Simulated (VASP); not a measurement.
# Co (P6_3/mmc) in VASP: further runs

Runs on Co. Level: PBEsol. Tasks: single point.

Everything below comes from runs of VASP 6.6.1. Logs are shortened: lines on timing, memory, paths and dates and some standing lists are left out, and cuts for length are marked.

### 1 The cell of the first run

Symmetry: P6_3/mmc, No. 194, hexagonal system. Conventional cell: a = 2.382 Å, b = 2.382 Å, c = 4.126 Å, α = 90.00°, β = 90.00°, γ = 120.00°. Within 3.1 Å of Co (site symmetry -6m2) lie 12 Co at 2.38 to 2.48 Å.

### 2 Single point, PBEsol, collinear spin, ferromagnetic start

File INCAR:

```
PREC = Accurate
ENCUT = 520
EDIFF = 1E-6
ISMEAR = 0
SIGMA = 0.15
LREAL = F
LASPH = T
NELM = 150
ALGO = Fast
ISIF = 2
LWAVE = F
LCHARG = F
ISPIN = 2
MAGMOM = 1.79 1.79
LORBIT = 11
LMAXMIX = 4
GGA = PS
NBANDS = 20
```

File KPOINTS:

```
Automatic mesh
0
Gamma
  21 21 12
```

File POSCAR:

```
Co
1.0
    2.3819000000      0.0000000000      0.0000000000
   -1.1909500000      2.0627859093      0.0000000000
    0.0000000000      0.0000000000      4.1260000000
Co
2
Direct
    0.3333333333      0.6666666667      0.2500000000
    0.6666666667      0.3333333333      0.7500000000
```

Potentials or basis: VASP PAW PBE potentials, release 64 (Co).

The run is started by

```sh
> cat potpaw_PBE.64/Co/POTCAR > POTCAR
> mpirun -np 1 vasp_std > vasp.out
```

OUTCAR:

```text
PREC = Accurate
   ENCUT = 520
   EDIFF = 1E-6
   ISMEAR = 0
   LREAL = F
   LASPH = T
   NELM = 150
   ISIF = 2
   ISPIN = 2
   LORBIT = 11
   GGA = PS

 ion  position               nearest neighbor table
   1  0.333  0.667  0.250-   2 2.48   2 2.48   2 2.48   2 2.48   2 2.48   2 2.48
   2  0.667  0.333  0.750-   1 2.48   1 2.48   1 2.48   1 2.48   1 2.48   1 2.48

  LATTYP: Found a hexagonal cell.
 ALAT       =     2.3819000000
 C/A-ratio  =     1.7322305722

  Lattice vectors:

 A1 = (   2.3819000000,   0.0000000000,   0.0000000000)
 A2 = (  -1.1909500000,   2.0627859093,   0.0000000000)
 A3 = (   0.0000000000,   0.0000000000,   4.1260000000)

Analysis of symmetry for initial positions (statically):
=====================================================================
 Subroutine PRICEL returns:
 Original cell was already a primitive cell.

 Routine SETGRP: Setting up the symmetry group for a
 hexagonal supercell.

 Subroutine GETGRP returns: Found 24 space group operations
 (whereof 12 operations were pure point group operations)
 out of a pool of 24 trial point group operations.

The static configuration has the point symmetry D_3d.
 The point group associated with its full space group is D_6h.

Analysis of symmetry for dynamics (positions and initial velocities):
=====================================================================
 Subroutine PRICEL returns:
 Original cell was already a primitive cell.

 Routine SETGRP: Setting up the symmetry group for a
 hexagonal supercell.

 Subroutine GETGRP returns: Found 24 space group operations
 (whereof 12 operations were pure point group operations)
 out of a pool of 24 trial point group operations.

The dynamic configuration has the point symmetry D_3d.
 The point group associated with its full space group is D_6h.

Analysis of structural, dynamic, and magnetic symmetry:
=====================================================================
 Subroutine PRICEL returns:
 Original cell was already a primitive cell.

 Routine SETGRP: Setting up the symmetry group for a
 hexagonal supercell.

 Subroutine GETGRP returns: Found 24 space group operations
 (whereof 12 operations were pure point group operations)
 out of a pool of 24 trial point group operations.

The overall configuration has the point symmetry D_3d.
 The point group associated with its full space group is D_6h.
[... 118 lines left out ...]
     AMIX     =   0.40;   BMIX     =  1.00
     AMIX_MAG =   1.60;   BMIX_MAG =  1.00
  volume/ion in A,a.u.               =      10.14        68.40
  Fermi-wavevector in a.u.,A,eV,Ry     =   1.573488  2.973461 33.686170  2.475864
  Thomas-Fermi vector in A             =   2.674765
   LORBIT       =     11    0 simple, 1 ext, 2 COOP (PROOUT), +10 PAW based schemes
   GGA     = PS    functional components
   LHFCALC =     F    Hartree Fock is set to
   AEXX    =    0.0000 exact exchange contribution
   IVDW    =     0    specifies the selected vdW correction
   LEPSILON=     F    determine dielectric tensor
   LRPA    =     F    only Hartree local field effects (RPA)
 spin polarized calculation
 RMM-DIIS sequential band-by-band and
 Gauss-broadening in eV      SIGMA  =   0.15
  energy-cutoff  :      520.00
  volume of cell :       20.27
 maximum number of plane-waves:       580
 NGX is ok and might be reduce to    18

 number of electron      18.0000023 magnetization       3.1440418

 Free energy of the ion-electron system (eV)
  ---------------------------------------------------
  ext. energy  EPLUGINS =         0.00000000
  ---------------------------------------------------
  free energy    TOTEN  =       -15.40336517 eV

  energy without entropy =      -15.38314306  energy(sigma->0) =      -15.39325411

 E-fermi :  11.1062     XC(G=0): -13.9836

 val. band max:       11.1044423618   @ k =   0.1429  -0.0000   0.1667
 cond. band min:      11.1077430529   @ k =   0.1429   0.0476   0.1667
 fundamental gap:      0.0033006910
 Fermi energy:        11.1062251720

 spin component 1

 k-point     1 :       0.0000    0.0000    0.0000
  band No.  band energies     occupation
      1       1.6835      1.00000
      2       5.5034      1.00000
      3       8.0007      1.00000
      4       8.4399      1.00000
      5       8.4399      1.00000
      6       8.7102      1.00000
[... 541 lines left out ...]
     19      37.6931      0.00000
     20      38.9762      0.00000

 [... further k-points ...]

 spin component 2

 k-point     1 :       0.0000    0.0000    0.0000
  band No.  band energies     occupation
      1       1.7692      1.00000
      2       6.3799      1.00000
      3       9.5043      1.00000
      4       9.9950      1.00000
      5       9.9950      1.00000
      6      10.1693      1.00000
[... 541 lines left out ...]
     19      38.0121      0.00000
     20      39.2076      0.00000

 [... further k-points ...]

------------------------ aborting loop because EDIFF is reached ----------------------------------------

  FORCE on cell =-STRESS in cart. coord.  units (eV):
  Direction    XX          YY          ZZ          XY          YZ          ZX
  --------------------------------------------------------------------------------------
  -------------------------------------------------------------------------------------
  Total        1.8925861      1.8925861     -1.2729623     -0.0000000      0.0000000      0.0000000
  in kB      149.5751096    149.5751096   -100.6049216     -0.0000000      0.0000000      0.0000000
  external PRESSURE =      66.1817659 kB  Pullay stress =       0.0000000 kB

 VOLUME and BASIS-vectors are now :
 -----------------------------------------------------------------------------
  energy-cutoff  :      520.00
  volume of cell :       20.27
      direct lattice vectors                 reciprocal lattice vectors
     2.381900000  0.000000000  0.000000000     0.419832907  0.242390642  0.000000000
    -1.190950000  2.062785909  0.000000000     0.000000000  0.484781283  0.000000000
     0.000000000  0.000000000  4.126000000     0.000000000  0.000000000  0.242365487

 POSITION                                       TOTAL-FORCE (eV/Angst)
 -----------------------------------------------------------------------------------
     -0.00000      1.37519      1.03150         0.000000     -0.000000      0.000000
      1.19095      0.68760      3.09450        -0.000000      0.000000      0.000000
 -----------------------------------------------------------------------------------
    total drift:                               -0.000000      0.000000     -0.000000

  FREE ENERGIE OF THE ION-ELECTRON SYSTEM (eV)
  ---------------------------------------------------
  free  energy   TOTEN  =       -15.4033651653 eV

  energy  without entropy=      -15.3831430553  energy(sigma->0) =      -15.39325411

 total charge

# of ion       s       p       d       tot
------------------------------------------
    1        0.521   0.589   7.309   8.419
    2        0.521   0.589   7.309   8.419
--------------------------------------------------
tot          1.042   1.177  14.618  16.837

 magnetization (x)

# of ion       s       p       d       tot
------------------------------------------
    1       -0.014  -0.049   1.636   1.573
    2       -0.014  -0.049   1.636   1.573
--------------------------------------------------
tot         -0.028  -0.098   3.272   3.147
```

It took 6.4 min on 1 thread of AMD EPYC (Zen 3), shared host; peak memory 0.26 GiB.

Results:

```yaml
Free_energy: -15.4034 eV
Pressure: 6.6 GPa
Net_moment: 3.14 μB per cell
Site_moments: Co +1.57 μB
Valence_electrons_inside_the_program's_atomic_spheres: Co 8.42
```

Levels at points of the mesh, in eV from the Fermi level:
Spin up:
```csv
k point,band 8,band 9,band 10,band 11,band 12,band 13
"(0.00, 0.00, 0.00)",-1.72,-1.72,-0.98,-0.77,-0.77,5.92
"(0.00, 0.00, 0.50)",-2.67,-1.09,-1.09,-1.09,-1.09,13.95
```
Spin down:
```csv
k point,band 3,band 4,band 5,band 6,band 7,band 8,band 9,band 10,band 11,band 12
"(0.00, 0.00, 0.00)",-1.60,-1.11,-1.11,-0.94,-0.80,-0.80,0.05,0.05,1.10,1.10
"(0.00, 0.00, 0.50)",-2.06,-2.06,-1.11,-1.11,-1.11,-1.11,0.74,0.74,0.74,0.74
```

Caveat: the stress differs along the axes, from -10 to 15 GPa; the PAW data sets were made with another functional, which shifts forces and pressure a little.

### 3 Single point, PBEsol, collinear spin, ferromagnetic start

File INCAR:

```
ALGO = Normal
EDIFF = 1E-7
ENCUT = 520
GGA = PS
ISIF = 2
ISMEAR = 0
ISPIN = 2
LASPH = T
LCHARG = F
LMAXMIX = 4
LORBIT = 11
LREAL = F
LWAVE = F
MAGMOM = 1.79 1.79
NBANDS = 20
NELM = 150
PREC = Accurate
SIGMA = 0.15
```

File KPOINTS:

```
k-points
0
Gamma
  21 21 12
```

File POSCAR:

```
Co
1.0
    2.4801000000      0.0000000000      0.0000000000
   -1.2400500000      2.1478296039      0.0000000000
    0.0000000000      0.0000000000      3.8087000000
Co
2
Direct
    0.3333333333      0.6666666667      0.2500000000
    0.6666666667      0.3333333333      0.7500000000
```

Potentials or basis: VASP PAW PBE potentials, release 64 (Co).

The run is started by

```sh
> cat potpaw_PBE.64/Co/POTCAR > POTCAR
> mpirun -np 1 vasp_std > vasp.out
```

Run time: 5.4 min. Hardware: 1 thread of AMD EPYC (Zen 3), shared host; peak memory 0.25 GiB.

It converged, with:

| Item | Value |
| --- | --- |
| Free energy | -15.4395 eV |
| Pressure | 5.2 GPa |
| Net moment | 3.06 μB per cell |
| Site moments | Co +1.53 μB |
| Valence electrons inside the program's atomic spheres | Co 8.42 |

Stress tensor (GPa, compression positive):
```
-0.59  0.00  0.00
 0.00 -0.59  0.00
 0.00  0.00 16.84
```

Levels at points of the mesh, in eV from the Fermi level:
Spin up:
```
           k point  band 8  band 9  band 10  band 11  band 12  band 13
(0.00, 0.00, 0.00)   -2.07   -2.07    -0.61    -0.61     0.50     7.79
(0.00, 0.00, 0.50)   -2.81   -0.95    -0.95    -0.95    -0.95    17.18
```
Spin down:
```tsv
k point	band 4	band 5	band 6	band 7	band 8	band 9	band 10	band 11
(0.00, 0.00, 0.00)	-1.12	-0.78	-0.63	-0.63	-0.46	-0.46	0.53	1.12
(0.00, 0.00, 0.50)	-1.47	-1.27	-1.27	-1.27	-1.27	0.77	0.77	0.77
```

Caveat: the stress differs along the axes, from -1 to 17 GPa; the PAW data sets were made with another functional, which shifts forces and pressure a little.

[end of part 1 of 2]
